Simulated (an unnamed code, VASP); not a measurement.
Two plane-wave programs on Yb

Contents of POSCAR:

```
Yb
1.0
    0.0000000000      2.6349965693      2.6349965693
    2.6349965693      0.0000000000      2.6349965693
    2.6349965693      2.6349965693      0.0000000000
Yb
1
Direct
    0.0000000000      0.0000000000      0.0000000000
```

File INCAR.step1:

```
  ALGO = Normal
  EDIFF = 1E-4
  ENCUT = 520
  GGA = PE
  ISMEAR = -1
  ISPIN = 2
  LASPH = True
  LCHARG = False
  LMAXMIX = 6
  LREAL = False
  LWAVE = True
  MAGMOM = 1
  NBANDS = 22
  NELM = 150
  PREC = Accurate
  SIGMA = 0.05
```

File INCAR.step2:

```
  ALGO = Normal
  EDIFF = 1E-7
  ENCUT = 520
  ISIF = 2
  ISMEAR = -1
  ISPIN = 2
  ISTART = 1
  LASPH = True
  LCHARG = False
  LMAXMIX = 6
  LMIXTAU = True
  LORBIT = 11
  LREAL = False
  LWAVE = False
  MAGMOM = 1
  METAGGA = R2SCAN
  NBANDS = 22
  NELM = 150
  PREC = Accurate
  SIGMA = 0.05
```

The input KPOINTS:

```
k-points
0
Gamma
  17 17 17
```

Input for the unnamed code:

```yaml
crystal:
  lattice:
    - [0.0, 2.6349965693, 2.6349965693]
    - [2.6349965693, 0.0, 2.6349965693]
    - [2.6349965693, 2.6349965693, 0.0]
  atoms:
    - { symbol: Yb, position: [0.0, 0.0, 0.0], spin: 1.0 }
hamiltonian:
  xc: r2scan
  pseudopotentials:
    kind: paw
    paw:
      Yb: "pseudopotentials/Yb.paw"
basis:
  ecutwfc: 500
  fft_grid_basis: typed
kpoints:
  mp_grid: { grid: [17, 17, 17], shift: [0, 0, 0] }
magnetization:
  spin_polarized: true
scf:
  occupations: { method: fermi_dirac, width: 0.05 }
output:
  stress: true
```

Alike in both runs: task single point; functional r2SCAN; k mesh 17 × 17 × 17; occupations fermi-dirac, width 0.05 eV; collinear spin.

|  | VASP | unnamed code |
| --- | --- | --- |
| version | VASP 6.6.1 | unnamed code |
| potentials or method | VASP PAW PBE potentials, release 64 (Yb) | plane waves (500 eV) with PAW, scalar-relativistic |
| plane-wave cutoff (eV) | 520 | 500 |
| valence electrons in the cell | 24 | 24 |

The unnamed code gave:

- pressure (GPa): -0.7
- net moment per atom (μB): 0.00

Estimate VASP's values.

pressure (GPa): -1.7; net moment per atom (μB): 0.00.

VASP's potentials were made for PBE, not for r2SCAN. The unnamed code's warnings: given moment on shells, seeded moment not kept, stability check not made.

Spin-orbit coupling is off throughout.
